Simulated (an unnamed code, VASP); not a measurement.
One calculation of ZnSe, two programs

INCAR

```
SYSTEM = ZnSe
ALGO = Normal ; EDIFF = 1E-7
ENCUT = 520 ; GGA = PE
ISIF = 2 ; ISMEAR = -1
LASPH = .True. ; LCHARG = .False.
LREAL = .False. ; LWAVE = .False.
NBANDS = 16 ; NELM = 80
PREC = Accurate ; SIGMA = 0.05
```

File KPOINTS:

```
k-points
0
Gamma
  8 8 8
  0 0 0
```

File POSCAR:

```
ZnSe
1.0
    0.0000000000      2.8338000000      2.8338000000
    2.8338000000      0.0000000000      2.8338000000
    2.8338000000      2.8338000000      0.0000000000
Se Zn
1 1
Direct
    0.7492290000      0.7524180000      0.7487920000
   -0.0092010000     -0.0086460000      0.0078680000
```

The input input.yaml:

```yaml
crystal:
  lattice:
    - [0.0, 2.8338, 2.8338]
    - [2.8338, 0.0, 2.8338]
    - [2.8338, 2.8338, 0.0]
  atoms:
    - { symbol: Se, position: [0.749229, 0.752418, 0.748792] }
    - { symbol: Zn, position: [-0.009201, -0.008646, 0.007868] }
kpoints:
  mp_grid: { grid: [8, 8, 8] }
scf:
  occupations: { method: fermi_dirac, width: 0.05 }
hamiltonian:
  xc: pbe
  pseudopotentials: { kind: all_electron, lapw: { basis_error: 0.001 } }
output:
  forces: true
  stress: true
  eigenvalues: true
  populations: true
```

Change from the starting cell: atoms moved at random, drawn with an rms of 0.05 Å.

Alike in both runs: task single point; functional PBE; k mesh 8 × 8 × 8; occupations fermi-dirac, width 0.05 eV; no spin polarisation.

```csv
,VASP,unnamed code
version,VASP 6.6.1,unnamed code
potentials or method,"VASP PAW PBE potentials, release 64 (Se, Zn), cutoff 520 eV","all-electron LAPW, scalar-relativistic"
```

The unnamed code gave:

```
gap on the k mesh at the Fermi level (eV)                     : 1.24
least direct gap on the mesh (eV)                             : 1.24
pressure (GPa)                                                : 2.2
traceless stress, the component that is largest in VASP (GPa) : 1.11
rms of the force components (eV/Å)                            : 0.179
```

Problem. Estimate VASP's values.

Solution. gap on the k mesh at the Fermi level (eV): 1.23; least direct gap on the mesh (eV): 1.23; pressure (GPa): 2.4; traceless stress, the component that is largest in VASP (GPa): 1.14; rms of the force components (eV/Å): 0.182.

Atom by atom the forces differ by 0.003 eV/Å (rms over components). The unnamed code ran all-electron here, and VASP with PAW potentials.

Time and hardware:

|  | VASP | unnamed code |
| --- | --- | --- |
| wall time | not given | 140 s |
| run on | 1 core | 1 thread |
| processor | AMD EPYC 7R13 (Zen 3) | AMD EPYC 7R13 (Zen 3) |
| launch command | `mpirun -np 1 vasp_std > vasp.out` | `dft run input.yaml --threads 1 --pin off --max-ram 3072MiB --backend cpu --events-out ev --progress --plain --runs-dir out` |

Each time is that of a single run on a host shared with other jobs, which can slow it. A time includes anything else that the run computed. The unnamed code was a development build. These times show the scale of the cost.
